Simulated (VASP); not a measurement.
# ZnO2 (R-3) in VASP: a series of runs

Runs on ZnO2. Level: PBEsol. Tasks: single point.

Everything below comes from runs of VASP 6.6.1. Logs are shortened: lines on timing, memory, paths and dates and some standing lists are left out, and cuts for length are marked.

### Step 1. The cell of the first run

It takes space group R-3 (No. 148, trigonal). Conventional cell: a = 6.302 Å, b = 6.302 Å, c = 9.258 Å, α = 90.00°, β = 90.00°, γ = 120.00°. Zn (site symmetry -1) has 6 O at 1.96 to 2.16 Å within 2.6 Å. Within 2.7 Å of Zn (site symmetry -3) lie 6 O at 2.04 Å. Within 1.8 Å of O (site symmetry 1) lie 1 O at 1.38 Å. O (site symmetry 3) has 1 O at 1.62 Å and 3 Zn at 1.96 Å within 2.2 Å.

### Step 2. Single point, PBEsol (8.84 Å³/atom)

The input, INCAR:

```
SYSTEM = ZnO2
  PREC = Accurate
  ENCUT = 600
  EDIFF = 1E-6
  ISMEAR = 0
  SIGMA = 0.05
  LREAL = .False.
  LASPH = .True.
  NELM = 120
  ALGO = Normal
  ISIF = 2
  LWAVE = .False.
  LCHARG = .False.
  GGA = PS
  NBANDS = 60
  GGA_COMPAT = .False.
```

The input, KPOINTS:

```
regular mesh
0
Gamma
  6 6 6
  0 0 0
```

The input, POSCAR:

```
ZnO2
1.0
    4.7523192480      0.2964629710      0.2964629710
    0.2964629710      4.7523192480      0.2964629710
    0.2964629710      0.2964629710      4.7523192480
Zn O
4 8
Direct
    0.0000000000      0.5000000000      0.5000000000
    0.5000000000      0.5000000000      0.0000000000
    0.5000000000      0.0000000000      0.5000000000
    0.0000000000      0.0000000000      0.0000000000
    0.4124604578      0.0875395422      0.9124604578
    0.0875395422      0.9124604578      0.4124604578
    0.9124604578      0.4124604578      0.0875395422
    0.5875395422      0.5875395422      0.5875395422
    0.4124604578      0.4124604578      0.4124604578
    0.0875395422      0.5875395422      0.9124604578
    0.9124604578      0.0875395422      0.5875395422
    0.5875395422      0.9124604578      0.0875395422
```

Potentials or basis: VASP PAW PBE potentials, release 64 (Zn, O).

Started as:

```console
> cat potpaw_PBE.64/Zn/POTCAR potpaw_PBE.64/O/POTCAR > POTCAR
> mpirun -np 1 vasp_std > vasp.out
```

OUTCAR:

```text
SYSTEM = ZnO2
   PREC = Accurate
   ENCUT = 600
   EDIFF = 1E-6
   ISMEAR = 0
   LREAL = .False.
   LASPH = .True.
   NELM = 120
   ISIF = 2
   GGA = PS

 ion  position               nearest neighbor table
   1  0.000  0.500  0.500-   8 1.96   9 1.96   6 2.04  11 2.04  10 2.16   7 2.16
   2  0.500  0.500  0.000-   8 1.96   9 1.96   7 2.04  10 2.04   5 2.16  12 2.16
   3  0.500  0.000  0.500-   8 1.96   9 1.96   5 2.04  12 2.04  11 2.16   6 2.16
   4  0.000  0.000  0.000-   5 2.04   6 2.04   7 2.04  10 2.04  11 2.04  12 2.04
   5  0.412  0.088  0.912-  12 1.38   4 2.04   3 2.04   2 2.16
   6  0.088  0.912  0.412-  11 1.38   4 2.04   1 2.04   3 2.16
   7  0.912  0.412  0.088-  10 1.38   4 2.04   2 2.04   1 2.16
   8  0.588  0.588  0.588-   9 1.62   3 1.96   1 1.96   2 1.96
   9  0.412  0.412  0.412-   8 1.62   3 1.96   1 1.96   2 1.96
  10  0.088  0.588  0.912-   7 1.38   4 2.04   2 2.04   1 2.16
  11  0.912  0.088  0.588-   6 1.38   4 2.04   1 2.04   3 2.16
  12  0.588  0.912  0.088-   5 1.38   4 2.04   3 2.04   2 2.16

  LATTYP: Found a trigonal (rhomboedric) cell.
 ALAT       =     4.7707775908
 COS(alpha) =     0.1276635746

  Lattice vectors:

 A1 = (   4.7523192480,   0.2964629710,   0.2964629710)
 A2 = (   0.2964629710,   4.7523192480,   0.2964629710)
 A3 = (   0.2964629710,   0.2964629710,   4.7523192480)

Analysis of symmetry for initial positions (statically):
=====================================================================
 Subroutine PRICEL returns:
 Original cell was already a primitive cell.

 Routine SETGRP: Setting up the symmetry group for a
 trigonal (rhombohedral) supercell.

 Subroutine GETGRP returns: Found  6 space group operations
 (whereof  6 operations were pure point group operations)
 out of a pool of 12 trial point group operations.

The static configuration has the point symmetry S_6 .

Analysis of symmetry for dynamics (positions and initial velocities):
=====================================================================
 Subroutine PRICEL returns:
 Original cell was already a primitive cell.

 Routine SETGRP: Setting up the symmetry group for a
 trigonal (rhombohedral) supercell.

 Subroutine GETGRP returns: Found  6 space group operations
 (whereof  6 operations were pure point group operations)
 out of a pool of 12 trial point group operations.

The dynamic configuration has the point symmetry S_6 .

 Subroutine INISYM returns: Found  6 space group operations
 (whereof  6 operations are pure point group operations),
 and found     1 'primitive' translations

----------------------------------------------------------------------------------------

                                     Primitive cell

  volume of cell :     106.1280

  direct lattice vectors                    reciprocal lattice vectors
     4.752319248  0.296462971  0.296462971     0.211976556 -0.012447200 -0.012447200
     0.296462971  4.752319248  0.296462971    -0.012447200  0.211976556 -0.012447200
     0.296462971  0.296462971  4.752319248    -0.012447200 -0.012447200  0.211976556

  length of vectors
     4.770777591  4.770777591  4.770777591     0.212706196  0.212706196  0.212706196

  position of ions in fractional coordinates (direct lattice)
     0.000000000  0.500000000  0.500000000
     0.500000000  0.500000000  0.000000000
     0.500000000  0.000000000  0.500000000
     0.000000000  0.000000000  0.000000000
     0.412460458  0.087539542  0.912460458
     0.087539542  0.912460458  0.412460458
     0.912460458  0.412460458  0.087539542
     0.587539542  0.587539542  0.587539542
     0.412460458  0.412460458  0.412460458
     0.087539542  0.587539542  0.912460458
     0.912460458  0.087539542  0.587539542
     0.587539542  0.912460458  0.087539542

  ion indices of the primitive-cell ions
   primitive index   ion index
                 1           1
                 2           2
                 3           3
                 4           4
                 5           5
                 6           6
                 7           7
                 8           8
                 9           9
                10          10
                11          11
                12          12

----------------------------------------------------------------------------------------

 KPOINTS: regular mesh

Automatic generation of k-mesh.
 Grid dimensions read from file:
 generate k-points for:    6    6    6

 Generating k-lattice:

  Cartesian coordinates                     Fractional coordinates (reciprocal lattice)
     0.035329426 -0.002074533 -0.002074533     0.166666667 -0.000000000  0.000000000
    -0.002074533  0.035329426 -0.002074533    -0.000000000  0.166666667  0.000000000
    -0.002074533 -0.002074533  0.035329426     0.000000000  0.000000000  0.166666667

  Length of vectors
     0.035451033  0.035451033  0.035451033

  Shift w.r.t. Gamma in fractional coordinates (k-lattice)
     0.000000000  0.000000000  0.000000000

 Subroutine IBZKPT returns following result:
 ===========================================

 Found     40 irreducible k-points:

 Following reciprocal coordinates:
            Coordinates               Weight
  0.000000  0.000000  0.000000      1.000000
  0.166667  0.000000  0.000000      6.000000
  0.333333 -0.000000  0.000000      6.000000
  0.500000 -0.000000 -0.000000      3.000000
  0.166667  0.166667  0.000000      6.000000
  0.333333  0.166667 -0.000000      6.000000
[... 16 lines left out ...]
  0.333333  0.333333  0.166667      6.000000
  0.500000  0.333333  0.166667      6.000000
 [... further k-points ...]
   k-points           NKPTS =     40   k-points in BZ     NKDIM =     40   number of bands    NBANDS=     60
   number of dos      NEDOS =    301   number of ions     NIONS =     12
   total plane-waves  NPLWV =  64000
   dimension x,y,z NGX =    40 NGY =   40 NGZ =   40
   dimension x,y,z NGXF=    80 NGYF=   80 NGZF=   80
   ions per type =               4   8
   NGX,Y,Z   is equivalent  to a cutoff of  13.94, 13.94, 13.94 a.u.
   NGXF,Y,Z  is equivalent  to a cutoff of  27.88, 27.88, 27.88 a.u.
 SYSTEM =  ZnO2
   PREC   = accura    normal or accurate (medium, high low for compatibility)
   ISTART =      0    job   : 0-new  1-cont  2-samecut
   ICHARG =      2    charge: 1-file 2-atom 10-const
   ISPIN  =      1    spin polarized calculation?
   LNONCOLLINEAR =      F non collinear calculations
   LSORBIT =      F    spin-orbit coupling
   LASPH  =      T    aspherical Exc in radial PAW
   ENCUT  =  600.0 eV  44.10 Ry    6.64 a.u.   9.53  9.53  9.53*2*pi/ulx,y,z
   NELM   =    120;   NELMIN=  2; NELMDL= -5     # of ELM steps
   EDIFF  = 0.1E-05   stopping-criterion for ELM
   LREAL  =      F    real-space projection
   EDIFFG = 0.1E-04   stopping-criterion for IOM
   NSW    =      0    number of steps for IOM
   IBRION =     -1    ionic relax: 0-MD 1-quasi-New 2-CG
   NFREE  =      0    steps in history (QN), initial steepest desc. (CG)
   ISIF   =      2    stress and relaxation
   ISYM   =      2    0-nonsym 1-usesym 2-fastsym
   POTIM  = 0.5000    time-step for ionic-motion
   TEBEG  =    0.0;   TEEND  =   0.0 temperature during run
   PSTRESS=    0.0 pullay stress
   NELECT =      96.0000    total number of electrons
   NUPDOWN=      -1.0000    fix difference up-down
   EMIN   =  10.00;   EMAX   =-10.00  energy-range for DOS
   EFERMI =   0.00;   METHOD = LEGACY
   ISMEAR =     0;   SIGMA  =   0.05  broadening in eV -4-tet -1-fermi 0-gaus
   EFERMI_NEDOS =   21; number of points for ismear=-14 and -15
   IALGO  =     38    algorithm
   IMIX   =      4    mixing-type and parameters
     AMIX     =   0.40;   BMIX     =  1.00
     AMIX_MAG =   1.60;   BMIX_MAG =  1.00
  volume/ion in A,a.u.               =       8.84        59.68
  Fermi-wavevector in a.u.,A,eV,Ry     =   1.583271  2.991948 34.106363  2.506747
  Thomas-Fermi vector in A             =   2.683067
   LORBIT       =      0    0 simple, 1 ext, 2 COOP (PROOUT), +10 PAW based schemes
   GGA     = PS    functional components
   LHFCALC =     F    Hartree Fock is set to
   AEXX    =    0.0000 exact exchange contribution
   IVDW    =     0    specifies the selected vdW correction
   LEPSILON=     F    determine dielectric tensor
   LRPA    =     F    only Hartree local field effects (RPA)
 non-spin polarized calculation
 Gauss-broadening in eV      SIGMA  =   0.05
  energy-cutoff  :      600.00
  volume of cell :      106.13
 maximum number of plane-waves:      3565
 NGX is ok and might be reduce to    40
   NGX = 19   NGY = 19   NGZ = 19

 number of electron      96.0000121 magnetization

 Free energy of the ion-electron system (eV)
  ---------------------------------------------------
  ext. energy  EPLUGINS =         0.00000000
  ---------------------------------------------------
  free energy    TOTEN  =       -55.18791096 eV

  energy without entropy =      -55.18576318  energy(sigma->0) =      -55.18683707

 E-fermi :   4.3198     XC(G=0): -12.4421

 val. band max:        4.2990553088   @ k =   0.3333  -0.0000   0.0000
 cond. band min:       4.3543950434   @ k =   0.1667   0.0000   0.0000
 fundamental gap:      0.0553397346
 Fermi energy:         4.3198182647

 k-point     1 :       0.0000    0.0000    0.0000
  band No.  band energies     occupation
      1     -19.9052      2.00000
      2     -19.2042      2.00000
      3     -19.2042      2.00000
      4     -17.5873      2.00000
      5     -13.6155      2.00000
      6     -11.7208      2.00000
[... 52 lines left out ...]
     59      14.2491      0.00000
     60      15.2719      0.00000

 k-point     2 :       0.1667    0.0000    0.0000
  band No.  band energies     occupation
      1     -19.8560      2.00000
      2     -19.2387      2.00000
      3     -19.1985      2.00000
      4     -17.5900      2.00000
      5     -13.6458      2.00000
      6     -11.7253      2.00000
[... 1383 lines left out ...]
      4     -17.5576      2.00000
      5     -13.8877      2.00000
      6     -11.8071      2.00000
[... 52 lines left out ...]
     59      12.9842      0.00000
     60      14.1682      0.00000

 [... further k-points ...]

------------------------ aborting loop because EDIFF is reached ----------------------------------------

  FORCE on cell =-STRESS in cart. coord.  units (eV):
  Direction    XX          YY          ZZ          XY          YZ          ZX
  --------------------------------------------------------------------------------------
  -------------------------------------------------------------------------------------
  Total       13.3920477     13.3920477     13.3920477     -8.4939359     -8.4939359     -8.4939359
  in kB      202.1750642    202.1750642    202.1750642   -128.2299827   -128.2299827   -128.2299827
  external PRESSURE =     202.1750642 kB  Pullay stress =       0.0000000 kB

 VOLUME and BASIS-vectors are now :
 -----------------------------------------------------------------------------
  energy-cutoff  :      600.00
  volume of cell :      106.13
      direct lattice vectors                 reciprocal lattice vectors
     4.752319248  0.296462971  0.296462971     0.211976556 -0.012447200 -0.012447200
     0.296462971  4.752319248  0.296462971    -0.012447200  0.211976556 -0.012447200
     0.296462971  0.296462971  4.752319248    -0.012447200 -0.012447200  0.211976556

 POSITION                                       TOTAL-FORCE (eV/Angst)
 -----------------------------------------------------------------------------------
      0.29646      2.52439      2.52439         0.000000     -0.000000     -0.000000
      2.52439      2.52439      0.29646         0.000000     -0.000000     -0.000000
      2.52439      0.29646      2.52439         0.000000     -0.000000     -0.000000
      0.00000      0.00000      0.00000         0.000000     -0.000000     -0.000000
      2.25661      0.80881      4.48453        -1.307972      1.760013     -1.376980
      0.80881      4.48453      2.25661         1.760013     -1.376980     -1.307972
      4.48453      2.25661      0.80881        -1.376980     -1.307972      1.760013
      3.14054      3.14054      3.14054        -0.771422     -0.771422     -0.771422
      2.20470      2.20470      2.20470         0.771422      0.771422      0.771422
      0.86071      3.08864      4.53644         1.376980      1.307972     -1.760013
      4.53644      0.86071      3.08864        -1.760013      1.376980      1.307972
      3.08864      4.53644      0.86071         1.307972     -1.760013      1.376980
 -----------------------------------------------------------------------------------
    total drift:                                0.000000      0.000000     -0.000000

  FREE ENERGIE OF THE ION-ELECTRON SYSTEM (eV)
  ---------------------------------------------------
  free  energy   TOTEN  =       -55.1879109639 eV

  energy  without entropy=      -55.1857631787  energy(sigma->0) =      -55.18683707
```

It took 5 min on 1 thread of Oxide Virtual Turin-like, shared host; peak memory 0.33 GiB.

Results:

```
Free energy            : -55.1879 eV
Pressure               : 20.2 GPa
Largest force          : 2.589 eV/Å
Band gap on the k mesh : zero (bands 48 and 49 overlap by 0.18 eV)
```

Forces in eV/Å, atoms in the order of the input:
```
Zn   0.000  0.000  0.000
Zn   0.000  0.000  0.000
Zn   0.000  0.000  0.000
Zn   0.000  0.000  0.000
O   -1.308  1.760 -1.377
O    1.760 -1.377 -1.308
O   -1.377 -1.308  1.760
O   -0.771 -0.771 -0.771
O    0.771  0.771  0.771
O    1.377  1.308 -1.760
O   -1.760  1.377  1.308
O    1.308 -1.760  1.377
```

Caveat: the cell stands under pressure; semilocal functionals underestimate gaps, and a narrow one can read as zero; the PAW data sets were made with another functional, which shifts forces and pressure a little.

### Step 3. Single point, PBEsol (9.00 Å³/atom)

This run uses another cell than the first one, of 9.00 Å³/atom.

The input, INCAR:

```
PREC     = Accurate       # precision mode
ENCUT    = 600            # plane-wave cutoff, eV
EDIFF    = 1E-6           # SCF threshold, eV
ISMEAR   = 0              # smearing method
SIGMA    = 0.05           # smearing width, eV
LREAL    = False          # projectors in reciprocal space
LASPH    = True           # aspherical terms in the spheres
NELM     = 120            # most SCF steps
ALGO     = Normal         # electronic algorithm
ISIF     = 2              # what is computed and relaxed
LWAVE    = False          # write WAVECAR
LCHARG   = False          # write CHGCAR
GGA      = PS             # functional
NBANDS   = 60             # bands
GGA_COMPAT= False
```

The input, KPOINTS:

```
Automatic mesh
0
Gamma
  6 6 6
```

POSCAR, as its differences from that of step 2:

```diff
@@ -2,5 +2,5 @@
 1.0
-    4.7523192480      0.2964629710      0.2964629710
-    0.2964629710      4.7523192480      0.2964629710
-    0.2964629710      0.2964629710      4.7523192480
+    4.7797446158      0.2981738421      0.2981738421
+    0.2981738421      4.7797446158      0.2981738421
+    0.2981738421      0.2981738421      4.7797446158
 Zn O
```

Potentials or basis: VASP PAW PBE potentials, release 64 (Zn, O).

Started as:

```console
> cat potpaw_PBE.64/Zn/POTCAR potpaw_PBE.64/O/POTCAR > POTCAR
> mpirun -np 1 vasp_std > vasp.out
```

Wall time 5.4 min (1 thread of Oxide Virtual Turin-like, shared host); peak memory 0.35 GiB.

The run converged. Its results:

```
Free energy            : -55.4031 eV
Pressure               : 16.0 GPa
Largest force          : 2.361 eV/Å
Band gap on the k mesh : zero (bands 48 and 49 overlap by 0.19 eV)
```

Forces in eV/Å, atoms in the order of the input:
```
Zn   0.000  0.000  0.000
Zn   0.000  0.000  0.000
Zn   0.000  0.000  0.000
Zn   0.000  0.000  0.000
O   -1.187  1.608 -1.257
O    1.608 -1.257 -1.187
O   -1.257 -1.187  1.608
O   -0.741 -0.741 -0.741
O    0.741  0.741  0.741
O    1.257  1.187 -1.608
O   -1.608  1.257  1.187
O    1.187 -1.608  1.257
```

Stress tensor (GPa, compression positive):
```
 16.04 -12.42 -12.42
-12.42  16.04 -12.42
-12.42 -12.42  16.04
```

Levels at points of the mesh, in eV from the Fermi level:
```tsv
k point	band 45	band 46	band 47	band 48	band 49	band 50	band 51	band 52
(0.00, 0.00, 0.00)	-0.55	-0.51	0.06	0.06	0.24	2.80	4.33	4.33
(0.50, 0.00, 0.00)	-1.61	-1.25	-0.51	-0.05	0.10	3.07	3.60	4.46
(0.50, 0.50, 0.00)	-1.58	-1.46	-1.21	-1.14	0.29	3.51	3.54	4.08
(0.50, 0.50, 0.50)	-2.34	-2.08	-1.72	-1.72	0.77	3.99	4.90	4.90
```

Caveat: the cell stands under pressure; semilocal functionals underestimate gaps, and a narrow one can read as zero; the PAW data sets were made with another functional, which shifts forces and pressure a little.

### Step 4. Single point, PBEsol (9.15 Å³/atom)

This run uses another cell than the first one, of 9.15 Å³/atom.

The input, INCAR:

```
SYSTEM = ZnO2
PREC = Accurate
ENCUT = 600
EDIFF = 1E-6
ISMEAR = 0
SIGMA = 0.05
LREAL = .False.
LASPH = .True.
NELM = 120
ALGO = Normal
ISIF = 2
LWAVE = .False.
LCHARG = .True.
GGA = PS
LELF = .True.
LVHAR = .True.
NBANDS = 60
GGA_COMPAT = .False.
```

The input, KPOINTS:

```
Automatic mesh
0
Gamma
  6 6 6
  0 0 0
```

POSCAR, as its differences from that of step 3:

```diff
@@ -2,5 +2,5 @@
 1.0
-    4.7797446158      0.2981738421      0.2981738421
-    0.2981738421      4.7797446158      0.2981738421
-    0.2981738421      0.2981738421      4.7797446158
+    4.8068588201      0.2998653021      0.2998653021
+    0.2998653021      4.8068588201      0.2998653021
+    0.2998653021      0.2998653021      4.8068588201
 Zn O
```

Started as:

```console
> cat potpaw_PBE.64/Zn/POTCAR potpaw_PBE.64/O/POTCAR > POTCAR
> mpirun -np 1 vasp_std > vasp.out
```

Run time: 5.4 min. Hardware: 1 thread of Oxide Virtual Turin-like, shared host; peak memory 0.34 GiB.

Results (log left out):

| Item | Value |
| --- | --- |
| Free energy | -55.5721 eV |
| Pressure | 12.2 GPa |
| Largest force | 2.145 eV/Å |
| Band gap on the k mesh | zero (bands 48 and 49 overlap by 0.19 eV) |

Forces on the atoms (eV/Å):
```
Zn   0.000  0.000  0.000
Zn   0.000  0.000  0.000
Zn   0.000  0.000  0.000
Zn   0.000  0.000  0.000
O   -1.072  1.464 -1.144
O    1.464 -1.144 -1.072
O   -1.144 -1.072  1.464
O   -0.712 -0.712 -0.712
O    0.712  0.712  0.712
O    1.144  1.072 -1.464
O   -1.464  1.144  1.072
O    1.072 -1.464  1.144
```

Stress tensor (GPa, compression positive):
```
 12.20 -12.04 -12.04
-12.04  12.20 -12.04
-12.04 -12.04  12.20
```

Levels at points of the mesh, in eV from the Fermi level:
| k point | band 45 | band 46 | band 47 | band 48 | band 49 | band 50 | band 51 | band 52 |
| --- | --- | --- | --- | --- | --- | --- | --- | --- |
| (0.00, 0.00, 0.00) | -0.54 | -0.50 | 0.06 | 0.06 | 0.24 | 2.71 | 4.25 | 4.25 |
| (0.50, 0.00, 0.00) | -1.57 | -1.22 | -0.50 | -0.04 | 0.10 | 3.00 | 3.53 | 4.39 |
| (0.50, 0.50, 0.00) | -1.53 | -1.42 | -1.19 | -1.11 | 0.28 | 3.46 | 3.48 | 4.00 |
| (0.50, 0.50, 0.50) | -2.26 | -2.01 | -1.66 | -1.66 | 0.75 | 3.91 | 4.80 | 4.80 |

Caveat: the cell stands under pressure; semilocal functionals underestimate gaps, and a narrow one can read as zero; the PAW data sets were made with another functional, which shifts forces and pressure a little.

### Step 5. Summary

| cell | gap on the mesh (eV) | pressure (GPa) | largest force (eV/Å) |
| --- | --- | --- | --- |
| a = 4.771 Å, angles 82.7°, 12 atoms | none | 20.2 | 2.59 |
| a = 4.798 Å, angles 82.7°, 12 atoms | none | 16.0 | 2.36 |
| a = 4.826 Å, angles 82.7°, 12 atoms | none | 12.2 | 2.14 |

Alike in all rows: task single point; level PBEsol; potentials or basis VASP PAW PBE potentials, release 64 (Zn, O); no spin polarisation; k mesh 6 × 6 × 6; cutoff (eV) 600; smearing gaussian 0.05 eV.

Caveats: the cell stands under pressure; semilocal functionals underestimate gaps, and a narrow one can read as zero; the PAW data sets were made with another functional, which shifts forces and pressure a little.

Absolute energies hang on the potentials; compare differences alone.

The gap in the log of VASP goes by the Fermi energy; the results here count the filled bands.